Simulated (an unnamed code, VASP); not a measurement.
**PtS2: VASP beside the unnamed code**

```
S Pt
1.0
     3.54153    0.00000    0.00000
    -1.77076    3.06705    0.00000
     0.00000    0.00000   22.46706
S Pt
4 2
Cartesian
  1.7708 1.0224 4.5000
  0.0000 2.0447 6.9835
  -0.5903 3.0671 10.5235
  1.1805 2.0447 13.0071
  0.0000 0.0000 5.7418
  1.1805 4.0894 11.7653
```

Alike in both runs: task single point; functional revPBE; dispersion D3(BJ); k mesh 9 × 9 × 1; occupations gaussian, width 0.05 eV; no spin polarisation.

|  | VASP | unnamed code |
| --- | --- | --- |
| version | VASP 6.6.1 | unnamed code |
| potentials or method | VASP PAW PBE potentials, release 64 (S, Pt) | scalar-relativistic, plane waves, PAW |
| plane-wave cutoff (eV) | 520 | 420 |
| valence electrons in the cell | 44 | 60 |

The unnamed code gave:

| Property | Result |
| --- | --- |
| gap on the k mesh at the Fermi level (eV) | 1.52 |
| rms of the force components (eV/Å) | 0.055 |

Q: Estimate VASP's values.

A: gap on the k mesh at the Fermi level (eV): 1.52; rms of the force components (eV/Å): 0.043.

VASP's potentials were made for PBE, not for revPBE. VASP's potentials hold 44 valence electrons a cell and the unnamed code's 60, so a difference there can come from the potentials and not from the codes.

Neither program's run includes spin-orbit coupling.

Run times:

- unnamed code: 41 s of wall time on 1 thread of an Arm Neoverse V2, started by `dft run input.yaml --threads 1 --pin off --max-ram 3072MiB --backend cpu --events-out ev --progress --plain --runs-dir out`.

Each run was timed once on a shared host, so it is rough. A run may also have computed things that aren't shown. The unnamed code was a development build. These times show the scale of the cost.
